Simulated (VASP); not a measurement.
Write the native input for VASP 6.6.1 that does the following.

| Quantity | Value |
| --- | --- |
| Task | relaxation of cell and atoms |
| Functional | r2SCAN |
| Potentials or basis | VASP PAW PBE potentials, release 64 (Zr_sv, B) |
| Cutoff | 600 eV |
| k mesh | 15 × 15 × 12 |
| Occupations | gaussian, width 0.1 eV |
| Spin | no spin polarisation |
| Dipole correction | no |
| Further INCAR settings | ALGO = Normal; EDIFF = 1e-06; IBRION = 2; EDIFFG = -0.01; NSW = 100; ISIF = 3 |

ZrB2:

```
Zr B
1.0
     3.16752    0.00000    0.00000
    -1.58376    2.74316    0.00000
     0.00000    0.00000    3.55239
Zr B
1 2
Direct
  0.00000 0.00000 0.00000
  0.33333 0.66667 0.50000
  0.66667 0.33333 0.50000
```

These files were run (other wordings do the same):

POSCAR

```
ZrB2
1.0
    3.1675246616      0.0000000000      0.0000000000
   -1.5837623308      2.7431568240      0.0000000000
    0.0000000000      0.0000000000      3.5523880600
Zr B
1 2
Direct
    0.0000000000      0.0000000000      0.0000000000
    0.3333333300      0.6666666700      0.5000000000
    0.6666666700      0.3333333300      0.5000000000
```

INCAR.step1

```
PREC = Accurate
ENCUT = 600
ISMEAR = 0
SIGMA = 0.1
LREAL = F
LASPH = T
NELM = 100
GGA = PE
ALGO = Normal
EDIFF = 1E-4
LWAVE = T
LCHARG = F
```

INCAR.step2

```
PREC = Accurate
ENCUT = 600
EDIFF = 1E-6
ISMEAR = 0
SIGMA = 0.1
LREAL = F
LASPH = T
NELM = 100
ALGO = Normal
ISIF = 3
LWAVE = F
LCHARG = F
METAGGA = R2SCAN
LMIXTAU = T
IBRION = 2
NSW = 100
EDIFFG = -0.01
ISTART = 1
```

KPOINTS

```
regular mesh
0
Gamma
  15 15 12
```

Potentials or basis: VASP PAW PBE potentials, release 64 (Zr_sv, B).

The run is started by

```bash
$ cat potpaw_PBE.64/Zr_sv/POTCAR potpaw_PBE.64/B/POTCAR > POTCAR
$ cp INCAR.step1 INCAR
$ mpirun -np 1 vasp_std > vasp.out
$ cp INCAR.step2 INCAR
$ mpirun -np 1 vasp_std > vasp.out
```

Results of the run:

```json
{"Pressure after relaxing": "0.0 GPa", "Band gap on the k mesh": "zero (band 9 reaches 11.47 eV, above the bottom of band 10 at 10.35 eV)"}
```

Caveat: the relaxation stopped at its first step, so nothing moved; the PAW data sets were made with another functional, which shifts forces and pressure a little.

Wall time 3.3 min on 1 thread of Intel(R) Xeon(R) Platinum 8488C (Sapphire Rapids), with other jobs on the host, peak memory 0.24 GiB.
